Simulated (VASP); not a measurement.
Runs of VASP 6.6.1 on Mo. The structure is that of space group Im-3m (No. 229), or close to it. The cells are those of the table. 

```tsv
cell	gap on the mesh (eV)	pressure (GPa)
a = 2.695 Å, angles 111.1, 111.1, 106.2°, 1 atom	none	13.6
a = 2.694 Å, angles 108.7, 108.7, 111.1°, 1 atom	none	(b)
a = 2.653 Å, angles 109.9, 109.9, 108.6°, 1 atom	none	28.8
a = 2.667 Å, angles 109.1, 109.1, 110.3°, 1 atom	none	23.1
a = 2.681 Å, angles 110.7, 110.7, 107.0°, 1 atom	none	(a)
```

Alike in all rows: task single point; level r2SCAN; potentials or basis VASP PAW PBE potentials, release 64 (Mo_sv); no spin polarisation; k mesh 22 × 22 × 22; cutoff (eV) 520; smearing gaussian 0.15 eV.

Fill in the values left out.

(a) 18.3; (b) 12.9.

Caveats: the PAW data sets were made with another functional, which shifts forces and pressure a little; the stress differs along the axes, from 0 to 20 GPa (at least some runs); the stress differs along the axes, from 9 to 20 GPa (at least some runs); the stress differs along the axes, from 25 to 31 GPa (at least some runs); the stress differs along the axes, from 21 to 27 GPa (at least some runs); the stress differs along the axes, from 7 to 24 GPa (at least some runs).

A k mesh can miss the band edges, and the runs leave out spin-orbit coupling on Mo.

A gap of «none» marks levels without a gap at the run's occupations.

Timing: 5 timed runs behind this (r2SCAN single point) needed 6 to 6.9 min of wall time each (median 6.3 min), on one MPI rank of Intel Xeon Platinum 8488C (Sapphire Rapids). Launch command: `mpirun -np 1 vasp_std > vasp.out`. The hosts were shared with other jobs, which can slow a run.
